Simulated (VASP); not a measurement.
Zr3SnO8:

```xyz
12
Lattice="5.2508 0.0000 0.0000 0.0000 5.0348 0.0000 0.0000 0.0000 5.0629" Properties=species:S:1:pos:R:3 pbc="T T T"
Sn    0.1733    1.3467    1.2224
Zr    2.4521    1.3467    3.7538
Zr    2.7987    3.6881    1.2224
Zr    5.0775    3.6881    3.7538
O     1.9316    0.3593    1.9202
O     0.6938    0.3593    4.4516
O     3.8538    2.3166    2.4924
O     4.0224    2.3166    5.0239
O     1.3970    2.7182    5.0239
O     1.2284    2.7182    2.4924
O     4.5570    4.6755    1.9202
O     3.3192    4.6755    4.4516
```

| Item | Value |
| --- | --- |
| Program | VASP 6.6.1 |
| Task | relaxation of cell and atoms |
| Functional | PBE |
| Potentials or basis | VASP PAW PBE potentials, release 64 (Sn_d, Zr_sv, O) |
| Cutoff | 600 eV |
| k mesh | 4 × 4 × 4 |
| Occupations | gaussian, width 0.1 eV |
| Spin | no spin polarisation |

At the start: pressure 8.4 GPa; volume 11.15 Å³/atom.

**Question.** How do energy, volume and symmetry change on relaxing?

**Answer.** Over 51 steps the energy falls by 42.9 meV/atom and the volume is 12.14 Å³/atom (+8.8 %); space group P1 (No. 1, to 0.1 Å) before and after.

The path:
```
step  energy change (eV)  largest force (eV/Å)  pressure (GPa)  volume (Å³)
   1              0.0000                0.5109            8.43       133.85
   3             -0.1411                0.3505           -0.49       138.96
   5             -0.1591                0.2964           -0.01       138.77
   7             -0.1769                0.2568            0.18       138.88
   9             -0.1994                0.2442           -0.05       139.35
  11             -0.1960                0.7489            2.17       139.77
  13             -0.2402                0.3642            0.56       140.00
  15             -0.2659                0.4858           -0.64       141.89
  17             -0.2957                0.4210            0.39       142.30
  19             -0.3268                0.3593           -0.59       143.49
  21             -0.3521                0.2895            0.71       143.13
  23             -0.3645                0.2255           -0.34       144.04
  25             -0.3797                0.2948            0.18       143.98
  27             -0.3982                0.3956           -0.06       144.47
  29             -0.4329                0.2806            0.04       144.82
  31             -0.4387                0.3630            0.06       144.98
  33             -0.4612                0.3108           -0.28       145.49
  35             -0.4708                0.2532           -0.01       145.28
  37             -0.4898                0.2110            0.36       145.10
  39             -0.5019                0.1743           -0.09       145.58
  41             -0.5077                0.1022           -0.03       145.66
  43             -0.5099                0.0949            0.02       145.63
  45             -0.5117                0.0741           -0.06       145.70
  47             -0.5131                0.0574           -0.01       145.68
  49             -0.5142                0.0515            0.02       145.67
  51             -0.5154                0.0321            0.03       145.68
```

Final structure:
```cif
data_structure
_symmetry_space_group_name_H-M 'P 1'
_symmetry_Int_Tables_number 1
_cell_length_a 5.4730
_cell_length_b 5.1606
_cell_length_c 5.2000
_cell_angle_alpha 88.225
_cell_angle_beta 97.064
_cell_angle_gamma 89.596
_cell_volume 145.68
loop_
_atom_site_label
_atom_site_type_symbol
_atom_site_fract_x
_atom_site_fract_y
_atom_site_fract_z
_atom_site_occupancy
Sn1 Sn 0.05984 0.23206 0.20201 1
Zr1 Zr 0.46923 0.28680 0.73250 1
Zr2 Zr 0.53450 0.78798 0.18865 1
Zr3 Zr 0.96090 0.72052 0.72715 1
O1 O 0.38332 0.05940 0.40083 1
O2 O 0.19175 0.01116 0.91452 1
O3 O 0.63529 0.54865 0.51106 1
O4 O 0.78898 0.46696 0.99843 1
O5 O 0.28774 0.51266 0.99918 1
O6 O 0.13516 0.46085 0.51720 1
O7 O 0.87564 0.94955 0.38187 1
O8 O 0.67766 0.96342 0.87860 1
```

Caveat: the relaxation stopped at a loose force limit of 0.05 eV/Å, so its end isn't a converged minimum.

Timing: the PBE cell relaxation behind this (12 atoms in its input) needed 2 h on one MPI rank of Intel Xeon 6975P-C (Granite Rapids). Launch command: `mpirun -np 1 vasp_std > vasp.out`. The host was shared with other jobs, which can slow a run.
